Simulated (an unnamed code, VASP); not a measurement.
Two plane-wave programs on ZrC

File POSCAR:

```
ZrC
1.0
    0.0000000000      2.3350000000      2.3350000000
    2.3350000000      0.0000000000      2.3350000000
    2.3350000000      2.3350000000      0.0000000000
Zr C
1 1
Direct
    0.0000000000      0.0000000000      0.0000000000
    0.5000000000      0.5000000000      0.5000000000
```

The input INCAR.step1:

```
SYSTEM = ZrC
  ALGO = Normal
  EDIFF = 1E-4
  ENCUT = 600
  GGA = PE
  ISMEAR = 0
  LASPH = .True.
  LCHARG = .False.
  LREAL = .False.
  LWAVE = .True.
  NELM = 100
  PREC = Accurate
  SIGMA = 0.1
```

File INCAR.step2:

```
SYSTEM = ZrC
  ALGO = Normal
  EDIFF = 1E-7
  EDIFFG = -0.002
  ENCUT = 600
  IBRION = 2
  ISIF = 3
  ISMEAR = 0
  ISTART = 1
  LASPH = .True.
  LCHARG = .False.
  LMIXTAU = .True.
  LREAL = .False.
  LWAVE = .False.
  METAGGA = R2SCAN
  NELM = 100
  NSW = 100
  PREC = Accurate
  SIGMA = 0.1
```

File KPOINTS:

```
k-points
0
Gamma
  16 16 16
  0 0 0
```

Input for the unnamed code:

```yaml
crystal:
  lattice:
    - [0.0, 2.335, 2.335]
    - [2.335, 0.0, 2.335]
    - [2.335, 2.335, 0.0]
  atoms:
    - { symbol: Zr, position: [0.0, 0.0, 0.0] }
    - { symbol: C, position: [0.5, 0.5, 0.5] }
basis:
  ecutwfc: 500
kpoints:
  mp_grid: { grid: [16, 16, 16] }
hamiltonian:
  xc: r2scan
  pseudopotentials: { kind: paw, paw: { folder: soft_1 } }
scf:
  occupations: { method: gaussian, width: 0.1 }
output:
  forces: true
  stress: true
  eigenvalues: true
relax:
  adjacent_minimum: "off"
  f_tol: 0.002
  max_steps: 80
  cell: { stress_tol: 0.02 }
```

Alike in both runs: task relaxation of cell and atoms; functional r2SCAN; k mesh 16 × 16 × 16; occupations gaussian, width 0.1 eV; no spin polarisation.

```csv
,VASP,unnamed code
version,VASP 6.6.1,unnamed code
potentials or method,"VASP PAW PBE potentials, release 64 (Zr_sv, C)","scalar-relativistic, plane waves, PAW"
plane-wave cutoff (eV),600,500
valence electrons in the cell,16,16
```

```tsv
	VASP	unnamed code	unnamed code less VASP
gap on the k mesh at the Fermi level, each at its own relaxed structure (eV)	none	none	-
relaxed volume (Å³/atom)	13.08	13.07	-0.006
relaxed length of the cell vector where the two differ most in proportion (Å)	3.332	3.332	-0.0005
```

VASP's potentials were made for PBE, not for r2SCAN. A gap of «none» marks a metal or a gap that the smearing closes.

Cost of the runs:

|  | unnamed code | VASP |
| --- | --- | --- |
| wall time | 6.2 s | not given |
| run on | 4 threads | 1 core |
| processor | Arm Neoverse V2 | AMD EPYC 9R45 (Zen 5) |
| launch command | `dft run input.yaml --threads 4 --pin off --max-ram 10240MiB --backend cpu --events-out ev --progress --plain --runs-dir out` | `mpirun -np 1 vasp_std > vasp.out` |

Each run was timed once on a host shared with other jobs, which can slow it. The unnamed code's time covers its whole relaxation, of 5 steps. The unnamed code was a development build. These times show the scale of the cost.
